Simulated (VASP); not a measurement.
Here is a VASP 6.6.1 calculation.

Contents of INCAR:

```
SYSTEM = Y5Fe14Ni
  PREC = Accurate
  ENCUT = 520
  EDIFF = 1E-6
  ISMEAR = -1
  SIGMA = 0.0905
  LREAL = Auto
  LASPH = .TRUE.
  NELM = 80
  ALGO = Normal
  ISIF = 2
  LWAVE = .FALSE.
  LCHARG = .FALSE.
  GGA = PE
  NBANDS = 104
  ISYM = 0
```

The input KPOINTS:

```
Automatic mesh
0
Gamma
  1 1 1
  0.25 0.25 0.25
```

Contents of POSCAR:

```
Y5Fe14Ni
1.0
    6.9236040000     -0.0985920000      0.1848830000
   -0.0985920000      6.9182000000      0.2398490000
    0.1848830000      0.2398490000      7.1382230000
Fe Y Ni
14 5 1
Direct
    0.7295729024      0.2906814335      0.3486475166
    0.8178631005      0.4444692734      0.5418176913
    0.9831268270      0.7549734471      0.0212973084
    0.6409477050      0.9685519835      0.4149401666
    0.5068316427      0.5746235203      0.3687991491
    0.1650330063      0.5195735376      0.3519934876
    0.0429339494      0.6199950897      0.7252851361
    0.9091788358      0.0407665511      0.1688420876
    0.0936623189      0.0748966165      0.9411487356
    0.2817965423      0.6407886472      0.0210293365
    0.8865477162      0.7254136705      0.3840735510
    0.6218119305      0.7290028859      0.1139546820
    0.7743063391      0.5279461916     -0.0038521415
    0.4317620036      0.4071851351      0.1349018654
    0.3117453741      0.3279828689      0.6438989391
    0.6050586514      0.0902707096      0.9256203683
    0.5653132627      0.6892058998      0.7248314941
    0.2919597274      0.9538019715      0.2592218204
    0.9400587999     -0.0201846200      0.6105487836
    0.0337992374      0.3656351366      0.0490697578
```

Potentials or basis: VASP PAW PBE potentials, release 64 (Fe, Y_sv, Ni).

The run is started by

```console
$ cat potpaw_PBE.64/Fe/POTCAR potpaw_PBE.64/Y_sv/POTCAR potpaw_PBE.64/Ni/POTCAR > POTCAR
$ mpirun -np 1 vasp_std > vasp.out
```

Question: What does it give for the pressure?

Answer: -4.0 GPa.

Question: What does it give for the largest force?

Answer: 2.720 eV/Å.

Question: What does it give for the band gap on the k mesh?

Answer: Zero (an odd number of electrons rules out a gap without spin polarisation).

Forces on the atoms (eV/Å):
```
Fe  -1.023 -1.333 -2.139
Fe   1.167  0.887  1.636
Fe   0.801  0.623  0.550
Fe   0.440  0.087 -0.646
Fe   0.217  0.071  0.957
Fe  -0.129  0.171 -0.162
Fe  -0.233 -0.747 -0.071
Fe  -1.567 -0.114  1.564
Fe   1.346 -0.659 -1.272
Fe  -0.408  0.526 -0.599
Fe  -0.566 -0.518 -0.905
Fe  -0.363  1.372  1.365
Fe  -0.361 -2.210 -1.260
Fe  -0.153 -0.554 -0.667
Y   -0.288 -0.556 -0.145
Y    0.701  1.126  0.446
Y   -0.780  0.543 -0.432
Y   -0.560 -0.111  0.915
Y    0.668  1.383  0.058
Ni   1.091  0.015  0.806
```

Caveat: the k points lie up to 0.91 Å⁻¹ apart, too coarse for converged energies and pressures of a metal; atoms lie so close that the PAW spheres overlap strongly, which falsifies energies and pressures; the atoms stand as in a frame of molecular dynamics; the run has no spin polarisation. Spin polarisation is off, so any magnetic state and its effect on volume and gap are missing.

The PBE single point behind this (20 atoms in its input) took 6.9 min on one MPI rank of Intel Xeon Platinum 8259CL (Skylake/Cascade Lake). The host was shared with other jobs, which can slow a run.
